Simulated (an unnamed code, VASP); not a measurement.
Two plane-wave programs on Br

```
CELL_PARAMETERS angstrom
3.24308 2.31960 0.00000
3.24308 -2.31960 0.00000
0.00000 0.00000 -8.60596
ATOMIC_POSITIONS crystal
Br 0.12950 0.87050 0.88242
Br 0.37050 0.62950 0.38242
Br 0.87050 0.12950 0.11758
Br 0.62950 0.37050 0.61758
```

Alike in both runs: functional PBEsol; k mesh 7 × 7 × 3; no spin polarisation.

The unnamed code relaxed the structure, and its values are those at the end. VASP's run is a single point on that final structure, the one shown.

|  | VASP | unnamed code |
| --- | --- | --- |
| version | VASP 6.6.1 | unnamed code |
| potentials or method | VASP PAW PBE potentials, release 64 (Br) | PAW plane waves |
| plane-wave cutoff (eV) | 520 | 420 |
| occupations | fermi-dirac, width 0.1 eV | fermi-dirac |
| valence electrons in the cell | 28 | 28 |

|  | VASP | unnamed code | unnamed code less VASP |
| --- | --- | --- | --- |
| pressure (GPa) | -1.0 | -1.0 | -0.03 |
| rms of the force components (eV/Å) | 0.011 | 0.000 | -0.0109 |

VASP's potentials were made for PBE, not for PBEsol. The unnamed code's warnings: stress scf threshold loose.

Cost of the runs:

|  | unnamed code | VASP |
| --- | --- | --- |
| wall time | 27 s | not given |
| run on | 2 threads | 1 core |
| processor | Arm Neoverse V1 | Intel Xeon Platinum 8259CL (Skylake/Cascade Lake) |
| launch command | `dft run input.yaml --threads 2 --pin off --max-ram 3584MiB --backend cpu --events-out ev --progress --plain --runs-dir out` | `mpirun -np 1 vasp_std > vasp.out` |

Each time is that of a single run on a host shared with other jobs, which can slow it. The unnamed code's time covers its whole relaxation, of 4 steps. The unnamed code was a development build.
